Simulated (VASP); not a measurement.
## Al36SnCl4: single point with PBE+D3(BJ)

The system is Al36SnCl4, a slab with vacuum.

```
Al Sn Cl
1.0
     8.44864    0.00000    0.00000
     0.00000    8.44864    0.00000
     0.00000    0.00000   26.62989
Al Sn Cl
36 1 4
Cartesian
  1.4081 1.4081 8.0000
  1.4081 4.2243 8.0000
  1.4081 7.0405 8.0000
  4.2243 1.4081 8.0000
  4.2243 4.2243 8.0000
  4.2243 7.0405 8.0000
  7.0405 1.4081 8.0000
  7.0405 4.2243 8.0000
  7.0405 7.0405 8.0000
  2.8162 2.8162 9.9914
  2.8162 5.6324 9.9914
  2.8162 0.0000 9.9914
  5.6324 2.8162 9.9914
  5.6324 5.6324 9.9914
  5.6324 0.0000 9.9914
  0.0000 2.8162 9.9914
  0.0000 5.6324 9.9914
  0.0000 0.0000 9.9914
  4.2869 4.2550 12.1100
  4.2726 7.0915 12.1567
  4.2468 1.4543 12.1349
  7.1219 4.2410 12.2150
  7.0437 7.0545 12.0577
  7.0498 1.4121 12.2602
  1.4576 4.2326 12.1972
  1.4468 7.0521 12.0570
  1.3897 1.4247 12.1826
  5.7632 5.7755 14.1569
  5.5353 0.1188 14.3916
  5.6685 2.9410 14.1791
  0.1250 5.6775 14.2156
  -0.0922 -0.1614 14.2148
  0.0558 2.7307 14.4160
  2.9218 5.6761 14.1582
  2.7438 -0.0202 14.1077
  2.9097 2.8262 14.1644
  -3.4378 -2.3259 16.9414
  -3.5824 0.3607 16.6411
  -1.3422 -1.9473 18.1153
  0.0601 1.0768 16.1698
  0.2069 -4.1269 16.1317
```

```
Program                : VASP 6.6.1
Task                   : single point
Functional             : PBE
Dispersion             : D3(BJ)
Potentials or basis    : VASP PAW PBE potentials, release 64 (Al, Sn_d, Cl)
Cutoff                 : 520 eV
k mesh                 : 3 × 3 × 1
Occupations            : gaussian, width 0.1 eV
Spin                   : no spin polarisation
Dipole correction      : yes
Further INCAR settings : LREAL = Auto; ALGO = Normal; EDIFF = 1e-07; NBANDS = 101
```

```json
{"Largest force": "0.586 eV/Å", "Band gap on the k mesh": "zero (bands 75 and 76 overlap by 0.29 eV)", "Dispersion energy per atom": "-0.244 eV"}
```

Forces in eV/Å, atoms in the order of the input:
```
Al  -0.073 -0.068 -0.304
Al  -0.018  0.050 -0.317
Al   0.005  0.011 -0.427
Al   0.017  0.041 -0.383
Al   0.019 -0.051 -0.345
Al   0.032 -0.001 -0.395
Al   0.039 -0.043 -0.317
Al  -0.018  0.077 -0.311
Al  -0.050 -0.031 -0.394
Al   0.099 -0.013  0.348
Al   0.012 -0.031  0.331
Al   0.025  0.059  0.310
Al  -0.080 -0.007  0.328
Al  -0.008 -0.045  0.324
Al  -0.029  0.038  0.366
Al  -0.011 -0.038  0.585
Al   0.003 -0.078  0.307
Al   0.070  0.145  0.291
Al  -0.003 -0.008  0.003
Al  -0.001  0.003  0.001
Al  -0.001  0.000  0.006
Al  -0.003 -0.008  0.002
Al  -0.003 -0.003 -0.002
Al   0.000  0.001  0.006
Al   0.000 -0.003  0.000
Al   0.000 -0.004 -0.001
Al  -0.002 -0.002  0.001
Al   0.007 -0.001 -0.016
Al   0.007  0.000  0.025
Al   0.000  0.010 -0.005
Al   0.008 -0.014  0.015
Al  -0.012  0.007  0.005
Al   0.003  0.001  0.009
Al  -0.011 -0.003 -0.002
Al  -0.006 -0.006 -0.011
Al  -0.001  0.001 -0.002
Sn  -0.008  0.020  0.017
Cl   0.012 -0.014 -0.029
Cl  -0.009 -0.003  0.002
Cl  -0.009  0.004  0.002
Cl  -0.004  0.006 -0.021
```

Levels at points of the mesh, in eV from the Fermi level:
```
           k point  band 73  band 74  band 75  band 76  band 77  band 78
(0.00, 0.00, 0.00)    -0.37    -0.34    -0.31    -0.23    -0.14     0.03
```

It took 5.4 min on 1 × NVIDIA H100 80GB with 1 thread of AMD EPYC 7R13 Processor (Zen 3) (shared host), peak memory 2.4 GiB.

Caveat: spin-orbit coupling is left out, which moves the levels of the heavy elements.
